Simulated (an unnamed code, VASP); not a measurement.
Two plane-wave programs on Ta2Si

Contents of INCAR:

```
SYSTEM = Ta2Si
ALGO = Normal
EDIFF = 1E-6
EDIFFG = -0.05
ENCUT = 600
GGA = PS
IBRION = 2
ISIF = 3
ISMEAR = 0
LASPH = .True.
LCHARG = .False.
LREAL = .False.
LWAVE = .False.
NELM = 60
NSW = 80
PREC = Accurate
SIGMA = 0.1
```

KPOINTS

```
k-points
0
Gamma
  6 6 4
  0 0 0
```

File POSCAR:

```
Ta2Si
1.0
    3.2705910857      0.0000000000      0.0000000000
   -1.6352955428      2.8324149656      0.0000000000
    0.0000000000      0.0000000000      5.1997666090
Ta Si
2 1
Direct
    0.3333333333      0.6666666667      0.2528761935
    0.6666666667      0.3333333333      0.7471238065
    0.0000000000      0.0000000000      0.0000000000
```

Input for the unnamed code:

```yaml
crystal:
  lattice:
    - [3.2705910857, 0.0, 0.0]
    - [-1.6352955428, 2.8324149656, 0.0]
    - [0.0, 0.0, 5.199766609]
  atoms:
    - { symbol: Ta, position: [0.3333333333, 0.6666666667, 0.2528761935] }
    - { symbol: Ta, position: [0.6666666667, 0.3333333333, 0.7471238065] }
    - { symbol: Si, position: [0.0, 0.0, 0.0] }
basis:
  ecutwfc: 420
kpoints:
  mp_grid: { grid: [6, 6, 4] }
hamiltonian:
  xc: pbesol
scf:
  occupations: { method: gaussian, width: 0.1 }
output:
  forces: true
  stress: true
  eigenvalues: true
relax:
  adjacent_minimum: "off"
  f_tol: 0.05
  max_steps: 60
  cell: { stress_tol: 0.5 }
```

Alike in both runs: task relaxation of cell and atoms; functional PBEsol; k mesh 6 × 6 × 4; occupations gaussian, width 0.1 eV; no spin polarisation.

|  | VASP | unnamed code |
| --- | --- | --- |
| version | VASP 6.6.1 | unnamed code |
| potentials or method | VASP PAW PBE potentials, release 64 (Ta_pv, Si) | scalar-relativistic, plane waves, PAW |
| plane-wave cutoff (eV) | 600 | 420 |
| valence electrons in the cell | 26 | 30 |

```tsv
	VASP	unnamed code	unnamed code less VASP
gap on the k mesh at the Fermi level, each at its own relaxed structure (eV)	none	none	-
relaxed volume (Å³/atom)	17.15	17.11	-0.034
relaxed length of the cell vector where the two differ most in proportion (Å)	5.612	5.579	-0.0330
```

VASP's potentials were made for PBE, not for PBEsol. A gap of «none» marks a metal or a gap that the smearing closes. VASP's potentials hold 26 valence electrons a cell and the unnamed code's 30, so a difference there can come from the potentials and not from the codes.

The k mesh is coarse, so the values compare programs but aren't converged. Neither program's run includes spin-orbit coupling.

Cost of the runs:

- unnamed code: 4.1 s of wall time on 2 threads of an Intel Xeon 6975P-C (Granite Rapids), started by `dft run input.yaml --threads 2 --pin off --max-ram 5120MiB --backend cpu --events-out ev --progress --plain --runs-dir out`.

Each run was timed once on a host shared with other jobs, which can slow it. The unnamed code's time covers its whole relaxation, of 9 steps. The unnamed code was a development build. These times show the scale of the cost.
